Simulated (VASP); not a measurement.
Write the native input for VASP 6.6.1 that does the following.

```yaml
Task: relaxation of cell and atoms
Functional: r2SCAN
Potentials_or_basis: VASP PAW PBE potentials, release 64 (Si)
Cutoff: 600 eV
k_mesh: 4 × 4 × 4
Occupations: gaussian, width 0.1 eV
Spin: no spin polarisation
Dipole_correction: no
Further_INCAR_settings: ALGO = Normal; EDIFF = 1e-06; IBRION = 2; EDIFFG = -0.04; NSW = 90; ISIF = 3
```

Crystal: Si.

```
CELL_PARAMETERS angstrom
5.46809 0.00000 0.00000
0.00000 5.46809 0.00000
0.00000 0.00000 5.46809
ATOMIC_POSITIONS crystal
Si 0.50000 0.50000 0.50000
Si 0.00000 0.00000 0.00000
Si 0.25000 0.00000 0.50000
Si 0.50000 0.25000 0.00000
Si 0.50000 0.75000 0.00000
Si 0.75000 0.00000 0.50000
Si 0.00000 0.50000 0.75000
Si 0.00000 0.50000 0.25000
```

These files were run (other wordings do the same):

POSCAR

```
Si
1.0
    5.4680853894      0.0000000000      0.0000000000
    0.0000000000      5.4680853894      0.0000000000
    0.0000000000      0.0000000000      5.4680853894
Si
8
Direct
    0.5000000000      0.5000000000      0.5000000000
    0.0000000000      0.0000000000      0.0000000000
    0.2500000000      0.0000000000      0.5000000000
    0.5000000000      0.2500000000      0.0000000000
    0.5000000000      0.7500000000      0.0000000000
    0.7500000000      0.0000000000      0.5000000000
    0.0000000000      0.5000000000      0.7500000000
    0.0000000000      0.5000000000      0.2500000000
```

INCAR.step1

```
SYSTEM = Si
PREC     = Accurate       ! precision mode
ENCUT    = 600            ! plane-wave cutoff, eV
ISMEAR   = 0              ! smearing method
SIGMA    = 0.1            ! smearing width, eV
LREAL    = .False.        ! projectors in reciprocal space
LASPH    = .True.         ! aspherical terms in the spheres
NELM     = 100            ! most SCF steps
GGA      = PE             ! functional
ALGO     = Normal         ! electronic algorithm
EDIFF    = 1E-4           ! SCF threshold, eV
LWAVE    = .True.         ! write WAVECAR
LCHARG   = .False.        ! write CHGCAR
```

INCAR.step2

```
SYSTEM = Si
PREC     = Accurate       ! precision mode
ENCUT    = 600            ! plane-wave cutoff, eV
EDIFF    = 1E-6           ! SCF threshold, eV
ISMEAR   = 0              ! smearing method
SIGMA    = 0.1            ! smearing width, eV
LREAL    = .False.        ! projectors in reciprocal space
LASPH    = .True.         ! aspherical terms in the spheres
NELM     = 100            ! most SCF steps
ALGO     = Normal         ! electronic algorithm
ISIF     = 3              ! what is computed and relaxed
LWAVE    = .False.        ! write WAVECAR
LCHARG   = .False.        ! write CHGCAR
METAGGA  = R2SCAN         ! meta-GGA
LMIXTAU  = .True.       
IBRION   = 2              ! ionic algorithm
NSW      = 90             ! ionic steps
EDIFFG   = -0.04          ! ionic threshold
ISTART   = 1
```

KPOINTS

```
Automatic mesh
0
Gamma
  4 4 4
  0 0 0
```

Potentials or basis: VASP PAW PBE potentials, release 64 (Si).

Run with:

```bash
$ cat potpaw_PBE.64/Si/POTCAR > POTCAR
$ cp INCAR.step1 INCAR
$ mpirun -np 1 vasp_std > vasp.out
$ cp INCAR.step2 INCAR
$ mpirun -np 1 vasp_std > vasp.out
```

It gave:

```yaml
Relaxed_volume: 14.20 Å³/atom
Relaxed_cell: a = 4.843 Å, b = 4.843 Å, c = 4.843 Å, α = 90.00°, β = 90.00°, γ = 90.00°
Space_group_after_relaxing_to_0.1_Å: Pm-3n (No. 223)
Energy_gained_by_relaxing: 382.7 meV/atom
Ionic_steps: 4
Pressure_after_relaxing: 0.2 GPa
Band_gap_on_the_k_mesh: zero (bands 16 and 17 overlap by 3.23 eV)
```

Caveat: the volume moved by over 15 % at a fixed basis, so the end points are rough; the PAW data sets were made with another functional, which shifts forces and pressure a little.

Wall time 19 min on 1 thread of AMD EPYC 7R13 (shared host), peak memory 0.33 GiB.
